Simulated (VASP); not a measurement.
# Eu2BeAs2 (P4/mmm) in VASP: a series of runs

Eu2BeAs2 is run at these levels: PBE; tasks: single point.

Program: VASP 6.6.1. These are calculated values, not measurements. Logs are shortened: lines on timing, memory, paths and dates and some standing lists are left out, and cuts for length are marked.

## Step 1: The cell of the first run

Symmetry: P4/mmm, No. 123, tetragonal system. Conventional cell: a = 4.291 Å, b = 4.291 Å, c = 6.877 Å, α = 90.00°, β = 90.00°, γ = 90.00°. Eu (site symmetry 4/mmm) has 4 As at 2.15 Å within 2.8 Å. Within 4.6 Å of Eu (site symmetry 4/mmm) lie 2 Be at 3.44 Å and 8 As at 4.05 Å and 12 Eu at 4.29 to 4.59 Å. Be (site symmetry 4/mmm) has 4 As at 2.15 Å within 2.8 Å. As (site symmetry mmm) has 2 Eu at 2.15 Å and 2 Be at 2.15 Å within 2.8 Å.

The cell was generated, and may not be a known phase.

## Step 2: Single point, PBE, collinear spin, ferromagnetic start

Input file INCAR:

```
SYSTEM = Eu2BeAs2
  PREC = Accurate
  ENCUT = 520
  EDIFF = 1E-7
  ISMEAR = 0
  SIGMA = 0.1
  LREAL = .False.
  LASPH = .True.
  NELM = 150
  ALGO = Normal
  ISIF = 2
  LWAVE = .False.
  LCHARG = .False.
  ISPIN = 2
  MAGMOM = 7 7 0 0 0
  LORBIT = 11
  LMAXMIX = 6
  GGA = PE
  NBANDS = 35
```

Input file KPOINTS:

```
Automatic mesh
0
Gamma
  4 4 4
  0 0 0
```

Input file POSCAR:

```
Eu2BeAs2
1.0
    4.2912202800      0.0000000000      0.0000000000
    0.0000000000      4.2912202800      0.0000000000
    0.0000000000      0.0000000000      6.8774723400
Eu Be As
2 1 2
Direct
    0.0000000000      0.0000000000      0.5000000000
    0.5000000000      0.5000000000      0.0000000000
    0.5000000000      0.5000000000      0.5000000000
    0.0000000000      0.5000000000      0.5000000000
    0.5000000000      0.0000000000      0.5000000000
```

Potentials or basis: VASP PAW PBE potentials, release 64 (Eu, Be, As).

The run is started by

```
$ cat potpaw_PBE.64/Eu/POTCAR potpaw_PBE.64/Be/POTCAR potpaw_PBE.64/As/POTCAR > POTCAR
$ mpirun -np 1 vasp_std > vasp.out
```

OUTCAR:

```text
SYSTEM = Eu2BeAs2
   PREC = Accurate
   ENCUT = 520
   EDIFF = 1E-7
   ISMEAR = 0
   LREAL = .False.
   LASPH = .True.
   NELM = 150
   ISIF = 2
   ISPIN = 2
   LORBIT = 11
   GGA = PE

 ion  position               nearest neighbor table
   1  0.000  0.000  0.500-   4 2.15   5 2.15   4 2.15   5 2.15
   2  0.500  0.500  0.000-
   3  0.500  0.500  0.500-   4 2.15   5 2.15   5 2.15   4 2.15
   4  0.000  0.500  0.500-   1 2.15   3 2.15   1 2.15   3 2.15
   5  0.500  0.000  0.500-   1 2.15   3 2.15   3 2.15   1 2.15

  LATTYP: Found a simple tetragonal cell.
 ALAT       =     4.2912202800
 C/A-ratio  =     1.6026845259

  Lattice vectors:

 A1 = (   4.2912202800,   0.0000000000,   0.0000000000)
 A2 = (   0.0000000000,   4.2912202800,   0.0000000000)
 A3 = (   0.0000000000,   0.0000000000,   6.8774723400)

Analysis of symmetry for initial positions (statically):
=====================================================================
 Subroutine PRICEL returns:
 Original cell was already a primitive cell.

 Routine SETGRP: Setting up the symmetry group for a
 simple tetragonal supercell.

 Subroutine GETGRP returns: Found 16 space group operations
 (whereof 16 operations were pure point group operations)
 out of a pool of 16 trial point group operations.

The static configuration has the point symmetry D_4h.

Analysis of symmetry for dynamics (positions and initial velocities):
=====================================================================
 Subroutine PRICEL returns:
 Original cell was already a primitive cell.

 Routine SETGRP: Setting up the symmetry group for a
 simple tetragonal supercell.

 Subroutine GETGRP returns: Found 16 space group operations
 (whereof 16 operations were pure point group operations)
 out of a pool of 16 trial point group operations.

The dynamic configuration has the point symmetry D_4h.

Analysis of structural, dynamic, and magnetic symmetry:
=====================================================================
 Subroutine PRICEL returns:
 Original cell was already a primitive cell.

 Routine SETGRP: Setting up the symmetry group for a
 simple tetragonal supercell.

 Subroutine GETGRP returns: Found 16 space group operations
 (whereof 16 operations were pure point group operations)
 out of a pool of 16 trial point group operations.

[... 127 lines left out ...]
   IVDW    =     0    specifies the selected vdW correction
   LEPSILON=     F    determine dielectric tensor
   LRPA    =     F    only Hartree local field effects (RPA)
 spin polarized calculation
 Gauss-broadening in eV      SIGMA  =   0.10
  energy-cutoff  :      520.00
  volume of cell :      126.65
 maximum number of plane-waves:      3440
 NGX is ok and might be reduce to    32

 number of electron      46.0000006 magnetization      14.2451559

 Free energy of the ion-electron system (eV)
  ---------------------------------------------------
  ext. energy  EPLUGINS =         0.00000000
  ---------------------------------------------------
  free energy    TOTEN  =       -25.00104453 eV

  energy without entropy =      -24.97688439  energy(sigma->0) =      -24.98896446

 E-fermi :   3.8078     XC(G=0):  -9.1241

 val. band max:        3.7923876884   @ k =   0.5000   0.2500   0.0000
 cond. band min:       3.8284192223   @ k =   0.2500   0.2500   0.2500
 fundamental gap:      0.0360315338
 Fermi energy:         3.8078420384

 spin component 1

 k-point     1 :       0.0000    0.0000    0.0000
  band No.  band energies     occupation
      1     -38.2349      1.00000
      2     -38.1131      1.00000
      3     -18.4113      1.00000
      4     -18.4113      1.00000
      5     -17.0795      1.00000
      6     -17.0073      1.00000
[... 673 lines left out ...]
     34       5.1844      0.00000
     35       5.6589      0.00000
 Fermi energy:         3.8078420384

 spin component 2

 k-point     1 :       0.0000    0.0000    0.0000
  band No.  band energies     occupation
      1     -35.2965      1.00000
      2     -35.0262      1.00000
      3     -16.6345      1.00000
      4     -16.6345      1.00000
      5     -14.7404      1.00000
      6     -14.6159      1.00000
[... 673 lines left out ...]
     34       8.2014      0.00000
     35       8.2776      0.00000

------------------------ aborting loop because EDIFF is reached ----------------------------------------

  FORCE on cell =-STRESS in cart. coord.  units (eV):
  Direction    XX          YY          ZZ          XY          YZ          ZX
  --------------------------------------------------------------------------------------
  -------------------------------------------------------------------------------------
  Total       50.9976398     50.9976398     -4.1117448      0.0000000      0.0000000      0.0000000
  in kB      645.1640953    645.1640953    -52.0171150      0.0000000      0.0000000      0.0000000
  external PRESSURE =     412.7703585 kB  Pullay stress =       0.0000000 kB

 VOLUME and BASIS-vectors are now :
 -----------------------------------------------------------------------------
  energy-cutoff  :      520.00
  volume of cell :      126.65
      direct lattice vectors                 reciprocal lattice vectors
     4.291220280  0.000000000  0.000000000     0.233033947  0.000000000  0.000000000
     0.000000000  4.291220280  0.000000000     0.000000000  0.233033947  0.000000000
     0.000000000  0.000000000  6.877472340     0.000000000  0.000000000  0.145402257

 POSITION                                       TOTAL-FORCE (eV/Angst)
 -----------------------------------------------------------------------------------
      0.00000      0.00000      3.43874         0.000000      0.000000      0.000000
      2.14561      2.14561      0.00000         0.000000      0.000000      0.000000
      2.14561      2.14561      3.43874         0.000000      0.000000      0.000000
      0.00000      2.14561      3.43874         0.000000      0.000000      0.000000
      2.14561      0.00000      3.43874         0.000000      0.000000      0.000000
 -----------------------------------------------------------------------------------
    total drift:                                0.000000     -0.000000     -0.000000

  FREE ENERGIE OF THE ION-ELECTRON SYSTEM (eV)
  ---------------------------------------------------
  free  energy   TOTEN  =       -25.0010445307 eV

  energy  without entropy=      -24.9768843868  energy(sigma->0) =      -24.98896446

 total charge

# of ion       s       p       d       f       tot
--------------------------------------------------
    1        2.139   5.793   1.584   6.636  16.153
    2        2.050   5.730   0.196   6.757  14.733
    3        0.406   0.742   0.000   0.000   1.147
    4        1.289   1.836   0.139   0.000   3.264
    5        1.289   1.836   0.139   0.000   3.264
--------------------------------------------------
tot          7.172  15.936   2.059  13.394  38.561

 magnetization (x)

# of ion       s       p       d       f       tot
--------------------------------------------------
    1        0.006  -0.078   0.225   6.173   6.326
    2       -0.002  -0.103   0.137   6.755   6.786
    3       -0.000   0.004   0.000   0.000   0.004
    4       -0.012  -0.090   0.029   0.000  -0.073
    5       -0.012  -0.090   0.029   0.000  -0.073
--------------------------------------------------
tot         -0.020  -0.357   0.420  12.928  12.971
```

stdout:

```text
POSCAR found type information on POSCAR EuBeAs
 POSCAR found :  3 types and       5 ions
 scaLAPACK will be used
 LDA part: xc-table for (Slater+PW92), standard interpolation
 POSCAR, INCAR and KPOINTS ok, starting setup
 FFT: planning ... GRIDC
 FFT: planning ... GRID_SOFT
 FFT: planning ... GRID
 WAVECAR not read
 entering main loop
```

Run time: 20 min. Hardware: 1 thread of Intel Xeon Platinum 8124M at 3.00GHz (Skylake/Cascade Lake), shared host; peak memory 0.37 GiB.

Results:

```
Free energy                                           : -25.0010 eV
Pressure                                              : 41.3 GPa
Net moment                                            : 14.25 μB per cell
Site moments                                          : Eu +6.33, +6.79; Be +0.00; As -0.07 μB
Valence electrons inside the program's atomic spheres : Eu 16.15, 14.73; Be 1.15; As 3.26
```

Caveat: the k points lie up to 0.37 Å⁻¹ apart; spin-orbit coupling is left out, which moves the levels of the heavy elements; semilocal functionals describe open f shells poorly, which spoils levels, moments and volumes.

## Step 3: Single point, PBE, collinear spin, ferromagnetic start

This run uses another cell than the first one, of 31.96 Å³/atom.

Input file INCAR:

```
SYSTEM = Eu2BeAs2
ALGO = Normal
EDIFF = 1E-6
ENCUT = 520
GGA = PE
ISIF = 2
ISMEAR = 0
ISPIN = 2
LASPH = .TRUE.
LCHARG = .TRUE.
LELF = .TRUE.
LMAXMIX = 6
LORBIT = 11
LREAL = .FALSE.
LVHAR = .TRUE.
LWAVE = .FALSE.
MAGMOM = 7 7 0 0 0
NBANDS = 35
NELM = 150
PREC = Accurate
SIGMA = 0.1
```

Input file KPOINTS:

```
k-points
0
G
  4 4 4
  0 0 0
```

POSCAR, as its differences from that of step 2:

```diff
@@ -2,5 +2,5 @@
 1.0
-    4.2912202800      0.0000000000      0.0000000000
-    0.0000000000      4.2912202800      0.0000000000
-    0.0000000000      0.0000000000      6.8774723400
+    5.4968724970      0.0000000000      0.0000000000
+    0.0000000000      5.4968724970      0.0000000000
+    0.0000000000      0.0000000000      5.2881159272
 Eu Be As
```

Potentials or basis: VASP PAW PBE potentials, release 64 (Eu, Be, As).

The run is started by

```
$ cat potpaw_PBE.64/Eu/POTCAR potpaw_PBE.64/Be/POTCAR potpaw_PBE.64/As/POTCAR > POTCAR
$ mpirun -np 1 vasp_std > vasp.out
```

Wall time 12 min (1 thread of Intel Xeon Platinum 8124M at 3.00GHz (Skylake/Cascade Lake), shared host); peak memory 0.43 GiB.

The run converged. Its results:

```yaml
Free_energy: -36.1501 eV
Pressure: -0.2 GPa
Net_moment: 14.12 μB per cell
Site_moments: Eu +6.41, +6.75; Be +0.20; As -0.08 μB
Valence_electrons_inside_the_program's_atomic_spheres: Eu 14.82, 14.77; Be 0.82; As 2.76
```

Stress tensor (GPa, compression positive):
```
-0.21  0.00  0.00
 0.00 -0.21  0.00
 0.00  0.00 -0.07
```

Levels at points of the mesh, in eV from the Fermi level:
Spin up:
```tsv
k point	band 26	band 27	band 28	band 29	band 30	band 31	band 32	band 33	band 34	band 35
(0.00, 0.00, 0.00)	-0.39	-0.37	-0.37	-0.32	0.33	0.81	0.81	1.07	1.20	1.20
(0.50, 0.00, 0.00)	-0.41	-0.39	-0.38	-0.29	-0.11	0.28	0.73	1.38	1.77	2.35
(0.50, 0.50, 0.00)	-0.41	-0.41	-0.39	-0.39	0.19	0.39	0.86	1.48	2.40	2.40
(0.00, 0.00, 0.50)	-0.41	-0.40	-0.40	-0.28	-0.11	0.85	0.85	1.38	1.38	1.61
(0.50, 0.00, 0.50)	-0.41	-0.40	-0.39	-0.38	-0.33	0.22	0.92	1.32	2.30	2.82
(0.50, 0.50, 0.50)	-0.40	-0.39	-0.39	-0.38	-0.38	0.49	0.57	1.11	1.11	1.97
```
Spin down:
```
           k point  band 12  band 13  band 14  band 15  band 16  band 17  band 18  band 19  band 20  band 21
(0.00, 0.00, 0.00)    -2.82    -1.63    -1.52    -0.45    -0.30     0.21     0.21     1.61     1.91     1.91
(0.50, 0.00, 0.00)    -2.94    -2.61    -1.55    -1.35    -0.50     0.84     1.24     1.95     2.56     2.92
(0.50, 0.50, 0.00)    -3.27    -1.87    -1.69    -1.69     0.15     1.06     1.94     2.30     2.30     2.35
(0.00, 0.00, 0.50)    -3.04    -3.04    -1.32    -0.16     0.28     0.28     0.84     1.89     1.89     2.03
(0.50, 0.00, 0.50)    -3.03    -2.74    -2.55    -1.79    -0.30     0.61     1.53     2.02     2.92     3.05
(0.50, 0.50, 0.50)    -3.08    -2.05    -2.05    -1.85    -0.38     0.32     1.11     1.51     1.51     2.85
```

Caveat: spin-orbit coupling is left out, which moves the levels of the heavy elements; semilocal functionals describe open f shells poorly, which spoils levels, moments and volumes.
